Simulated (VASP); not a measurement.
# LiBr (Fm-3m) in VASP: a series of runs

LiBr is run at these levels: LDA; tasks: single point.

Program: VASP 6.6.1. These are calculated values, not measurements. Logs are shortened: lines on timing, memory, paths and dates and some standing lists are left out, and cuts for length are marked.

### 1 The cell of the first run

The structure is cubic, space group Fm-3m (No. 225). The conventional cell has a = 5.389 Å, b = 5.389 Å, c = 5.389 Å, α = 90.00°, β = 90.00°, γ = 90.00°. Br (site symmetry m-3m) has 6 Li at 2.69 Å within 3.6 Å. Li (site symmetry m-3m) has 6 Br at 2.69 Å within 3.6 Å.

### 2 Single point, LDA

INCAR

```
ALGO = Normal
EDIFF = 1E-6
ENCUT = 750
GGA = CA
GGA_COMPAT = F
ISIF = 2
ISMEAR = -1
LASPH = T
LCHARG = F
LREAL = F
LWAVE = F
NBANDS = 12
NELM = 120
PREC = Accurate
SIGMA = 0.05
```

KPOINTS

```
k-points
0
Gamma
  8 8 8
```

POSCAR

```
LiBr
1.0
    0.0000000000      2.6944985299      2.6944985299
    2.6944985299      0.0000000000      2.6944985299
    2.6944985299      2.6944985299      0.0000000000
Br Li
1 1
Direct
    0.5000000000      0.5000000000      0.5000000000
    0.0000000000      0.0000000000      0.0000000000
```

Potentials or basis: VASP PAW LDA potentials, release 64 (Br, Li_sv).

Launch:

```bash
> cat potpaw_LDA.64/Br/POTCAR potpaw_LDA.64/Li_sv/POTCAR > POTCAR
> mpirun -np 1 vasp_std > vasp.out
```

OUTCAR:

```text
EDIFF = 1E-6
   ENCUT = 750
   GGA = CA
   ISIF = 2
   ISMEAR = -1
   LASPH = T
   LREAL = F
   NELM = 120
   PREC = Accurate

 ion  position               nearest neighbor table
   1  0.500  0.500  0.500-   2 2.69   2 2.69   2 2.69   2 2.69   2 2.69   2 2.69
   2  0.000  0.000  0.000-   1 2.69   1 2.69   1 2.69   1 2.69   1 2.69   1 2.69

  LATTYP: Found a face centered cubic cell.
 ALAT       =     5.3889970598

  Lattice vectors:

 A1 = (   0.0000000000,   2.6944985299,   2.6944985299)
 A2 = (   2.6944985299,   0.0000000000,   2.6944985299)
 A3 = (   2.6944985299,   2.6944985299,   0.0000000000)

Analysis of symmetry for initial positions (statically):
=====================================================================
 Subroutine PRICEL returns:
 Original cell was already a primitive cell.

 Routine SETGRP: Setting up the symmetry group for a
 face centered cubic supercell.

 Subroutine GETGRP returns: Found 48 space group operations
 (whereof 48 operations were pure point group operations)
 out of a pool of 48 trial point group operations.

The static configuration has the point symmetry O_h .

Analysis of symmetry for dynamics (positions and initial velocities):
=====================================================================
 Subroutine PRICEL returns:
 Original cell was already a primitive cell.

 Routine SETGRP: Setting up the symmetry group for a
 face centered cubic supercell.

 Subroutine GETGRP returns: Found 48 space group operations
 (whereof 48 operations were pure point group operations)
 out of a pool of 48 trial point group operations.

The dynamic configuration has the point symmetry O_h .

 Subroutine INISYM returns: Found 48 space group operations
 (whereof 48 operations are pure point group operations),
 and found     1 'primitive' translations

----------------------------------------------------------------------------------------

                                     Primitive cell

  volume of cell :      39.1259

  direct lattice vectors                    reciprocal lattice vectors
     0.000000000  2.694498530  2.694498530    -0.185563286  0.185563286  0.185563286
     2.694498530  0.000000000  2.694498530     0.185563286 -0.185563286  0.185563286
     2.694498530  2.694498530  0.000000000     0.185563286  0.185563286 -0.185563286

  length of vectors
     3.810596365  3.810596365  3.810596365     0.321405039  0.321405039  0.321405039

  position of ions in fractional coordinates (direct lattice)
     0.500000000  0.500000000  0.500000000
     0.000000000  0.000000000  0.000000000

  ion indices of the primitive-cell ions
   primitive index   ion index
                 1           1
                 2           2

----------------------------------------------------------------------------------------

 KPOINTS: k-points

Automatic generation of k-mesh.
 Grid dimensions read from file:
 generate k-points for:    8    8    8

 Generating k-lattice:

  Cartesian coordinates                     Fractional coordinates (reciprocal lattice)
    -0.023195411  0.023195411  0.023195411     0.125000000  0.000000000  0.000000000
     0.023195411 -0.023195411  0.023195411     0.000000000  0.125000000  0.000000000
     0.023195411  0.023195411 -0.023195411     0.000000000  0.000000000  0.125000000

  Length of vectors
     0.040175630  0.040175630  0.040175630

  Shift w.r.t. Gamma in fractional coordinates (k-lattice)
     0.000000000  0.000000000  0.000000000

 Subroutine IBZKPT returns following result:
 ===========================================

 Found     29 irreducible k-points:

 Following reciprocal coordinates:
            Coordinates               Weight
  0.000000  0.000000  0.000000      1.000000
  0.125000  0.000000  0.000000      8.000000
  0.250000  0.000000  0.000000      8.000000
  0.375000  0.000000  0.000000      8.000000
  0.500000  0.000000  0.000000      4.000000
  0.125000  0.125000  0.000000      6.000000
[... 16 lines left out ...]
  0.500000  0.250000  0.125000     48.000000
 -0.375000  0.250000  0.125000     24.000000
 [... further k-points ...]
   k-points           NKPTS =     29   k-points in BZ     NKDIM =     29   number of bands    NBANDS=     12
   number of dos      NEDOS =    301   number of ions     NIONS =      2
   total plane-waves  NPLWV =  46656
   dimension x,y,z NGX =    36 NGY =   36 NGZ =   36
   dimension x,y,z NGXF=    72 NGYF=   72 NGZF=   72
   ions per type =               1   1
   NGX,Y,Z   is equivalent  to a cutoff of  15.71, 15.71, 15.71 a.u.
   NGXF,Y,Z  is equivalent  to a cutoff of  31.41, 31.41, 31.41 a.u.
 SYSTEM =  unknown system
   PREC   = accura    normal or accurate (medium, high low for compatibility)
   ISTART =      0    job   : 0-new  1-cont  2-samecut
   ICHARG =      2    charge: 1-file 2-atom 10-const
   ISPIN  =      1    spin polarized calculation?
   LNONCOLLINEAR =      F non collinear calculations
   LSORBIT =      F    spin-orbit coupling
   LASPH  =      T    aspherical Exc in radial PAW
   ENCUT  =  750.0 eV  55.12 Ry    7.42 a.u.   8.51  8.51  8.51*2*pi/ulx,y,z
   NELM   =    120;   NELMIN=  2; NELMDL= -5     # of ELM steps
   EDIFF  = 0.1E-05   stopping-criterion for ELM
   LREAL  =      F    real-space projection
   EDIFFG = 0.1E-04   stopping-criterion for IOM
   NSW    =      0    number of steps for IOM
   IBRION =     -1    ionic relax: 0-MD 1-quasi-New 2-CG
   NFREE  =      0    steps in history (QN), initial steepest desc. (CG)
   ISIF   =      2    stress and relaxation
   ISYM   =      2    0-nonsym 1-usesym 2-fastsym
   POTIM  = 0.5000    time-step for ionic-motion
   TEBEG  =    0.0;   TEEND  =   0.0 temperature during run
   PSTRESS=    0.0 pullay stress
   NELECT =      10.0000    total number of electrons
   NUPDOWN=      -1.0000    fix difference up-down
   EMIN   =  10.00;   EMAX   =-10.00  energy-range for DOS
   EFERMI =   0.00;   METHOD = LEGACY
   ISMEAR =    -1;   SIGMA  =   0.05  broadening in eV -4-tet -1-fermi 0-gaus
   EFERMI_NEDOS =   21; number of points for ismear=-14 and -15
   IALGO  =     38    algorithm
   IMIX   =      4    mixing-type and parameters
     AMIX     =   0.40;   BMIX     =  1.00
     AMIX_MAG =   1.60;   BMIX_MAG =  1.00
  volume/ion in A,a.u.               =      19.56       132.02
  Fermi-wavevector in a.u.,A,eV,Ry     =   1.038931  1.963296 14.685836  1.079378
  Thomas-Fermi vector in A             =   2.173438
   LORBIT       =      0    0 simple, 1 ext, 2 COOP (PROOUT), +10 PAW based schemes
   GGA     = CA    functional components
   LHFCALC =     F    Hartree Fock is set to
   AEXX    =    0.0000 exact exchange contribution
   IVDW    =     0    specifies the selected vdW correction
   LEPSILON=     F    determine dielectric tensor
   LRPA    =     F    only Hartree local field effects (RPA)
 non-spin polarized calculation
  energy-cutoff  :      750.00
  volume of cell :       39.13
 maximum number of plane-waves:      1850
 NGX is ok and might be reduce to    36
   NGX = 17   NGY = 17   NGZ = 17

 number of electron      10.0000001 magnetization

 Free energy of the ion-electron system (eV)
  ---------------------------------------------------
  ext. energy  EPLUGINS =         0.00000000
  ---------------------------------------------------
  free energy    TOTEN  =        -7.36505893 eV

  energy without entropy =       -7.36505893  energy(sigma->0) =       -7.36505893

 E-fermi :   1.9404     XC(G=0):  -9.0430

 val. band max:        0.7440600247   @ k =   0.0000   0.0000   0.0000
 cond. band min:       5.6876182616   @ k =   0.0000   0.0000   0.0000
 fundamental gap:      4.9435582369
 Fermi energy:         1.9403638248

 k-point     1 :       0.0000    0.0000    0.0000
  band No.  band energies     occupation
      1     -42.5076      2.00000
      2     -12.9358      2.00000
      3       0.7441      2.00000
      4       0.7441      2.00000
      5       0.7441      2.00000
      6       5.6876      0.00000
      7      11.1471      0.00000
      8      11.1471      0.00000
      9      11.1471      0.00000
     10      12.9439      0.00000
     11      12.9439      0.00000
     12      12.9439      0.00000

 k-point     2 :       0.1250    0.0000    0.0000
  band No.  band energies     occupation
      1     -42.5074      2.00000
      2     -12.8623      2.00000
      3       0.0857      2.00000
      4       0.6963      2.00000
      5       0.6963      2.00000
      6       6.2304      0.00000
      7      10.3946      0.00000
      8      10.9696      0.00000
      9      10.9696      0.00000
     10      12.1050      0.00000
     11      12.1050      0.00000
     12      13.3264      0.00000

 k-point     3 :       0.2500    0.0000    0.0000
  band No.  band energies     occupation
      1     -42.5068      2.00000
      2     -12.6750      2.00000
      3      -1.1263      2.00000
      4       0.5885      2.00000
      5       0.5885      2.00000
      6       6.6174      0.00000
      7       9.7914      0.00000
      8       9.7914      0.00000
      9      10.5437      0.00000
     10      13.0971      0.00000
     11      13.0971      0.00000
     12      13.7375      0.00000
[... 286 lines left out ...]
 k-point    23 :       0.5000    0.2500    0.1250
  band No.  band energies     occupation
      1     -42.5058      2.00000
      2     -12.3478      2.00000
      3      -1.9185      2.00000
      4      -0.6835      2.00000
      5       0.1581      2.00000
      6       7.8311      0.00000
      7       8.5508      0.00000
      8       9.8002      0.00000
      9      10.8950      0.00000
     10      13.5024      0.00000
     11      16.2814      0.00000
     12      16.7270      0.00000

 k-point    24 :      -0.3750    0.2500    0.1250
  band No.  band energies     occupation
      1     -42.5056      2.00000
      2     -12.2714      2.00000
      3      -2.1662      2.00000
      4      -0.7911      2.00000
      5       0.0526      2.00000
      6       7.6530      0.00000
      7       8.5258      0.00000
      8       9.8855      0.00000
      9      11.6042      0.00000
     10      14.3587      0.00000
     11      14.8137      0.00000
     12      17.6134      0.00000

 [... further k-points ...]

------------------------ aborting loop because EDIFF is reached ----------------------------------------

  FORCE on cell =-STRESS in cart. coord.  units (eV):
  Direction    XX          YY          ZZ          XY          YZ          ZX
  --------------------------------------------------------------------------------------
  -------------------------------------------------------------------------------------
  Total       -0.3316281     -0.3316281     -0.3316281      0.0000000     -0.0000000      0.0000000
  in kB      -13.5799446    -13.5799446    -13.5799446      0.0000000     -0.0000000      0.0000000
  external PRESSURE =     -13.5799446 kB  Pullay stress =       0.0000000 kB

 VOLUME and BASIS-vectors are now :
 -----------------------------------------------------------------------------
  energy-cutoff  :      750.00
  volume of cell :       39.13
      direct lattice vectors                 reciprocal lattice vectors
     0.000000000  2.694498530  2.694498530    -0.185563286  0.185563286  0.185563286
     2.694498530  0.000000000  2.694498530     0.185563286 -0.185563286  0.185563286
     2.694498530  2.694498530  0.000000000     0.185563286  0.185563286 -0.185563286

 POSITION                                       TOTAL-FORCE (eV/Angst)
 -----------------------------------------------------------------------------------
      2.69450      2.69450      2.69450        -0.000000     -0.000000     -0.000000
      0.00000      0.00000      0.00000         0.000000      0.000000      0.000000
 -----------------------------------------------------------------------------------
    total drift:                                0.000000      0.000000      0.000000

  FREE ENERGIE OF THE ION-ELECTRON SYSTEM (eV)
  ---------------------------------------------------
  free  energy   TOTEN  =        -7.3650589336 eV

  energy  without entropy=       -7.3650589336  energy(sigma->0) =       -7.36505893
```

Run time: 56 s. Hardware: 1 thread of Intel Xeon 8259CL, shared host; peak memory 0.14 GiB.

What came out:

```
Free energy            : -7.3651 eV
Pressure               : -1.4 GPa
Band gap on the k mesh : 4.94 eV
```

(Part 1 of 2 ends here.)
